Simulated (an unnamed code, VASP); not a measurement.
# One calculation of AgI, two programs

```
Ag I
1.0
    -2.24530    2.24530    3.17163
     2.24530   -2.24530    3.17163
     2.24530    2.24530   -3.17163
Ag I
1 1
Direct
  0.25000 0.75000 0.50000
  0.00000 0.00000 0.00000
```

Alike in both runs: functional LDA; k mesh 8 × 8 × 8; occupations gaussian, width 0.02 eV; no spin polarisation.

The unnamed code relaxed the structure, and its values are those at the end. VASP's run is a single point on that final structure, the one shown.

|  | VASP | unnamed code |
| --- | --- | --- |
| version | VASP 6.6.1 | unnamed code |
| potentials or method | VASP PAW LDA potentials, release 64 (Ag, I), cutoff 500 eV | scalar-relativistic, plane waves, PAW |
| valence electrons in the cell | 18 | 36 |

VASP gave:

| Quantity | Value |
| --- | --- |
| gap on the k mesh at the Fermi level (eV) | 1.09 |
| least direct gap on the mesh (eV) | 1.09 |
| pressure (GPa) | 0.0 |

Question: What did the unnamed code give for the same quantities?

Answer: gap on the k mesh at the Fermi level (eV): 1.06; least direct gap on the mesh (eV): 1.06; pressure (GPa): 0.0.

LDA's correlation is that of Perdew and Zunger in VASP and of Perdew and Wang (1992) in the unnamed code. VASP's potentials hold 18 valence electrons a cell and the unnamed code's 36, so a difference there can come from the potentials and not from the codes.

Neither program's run includes spin-orbit coupling.
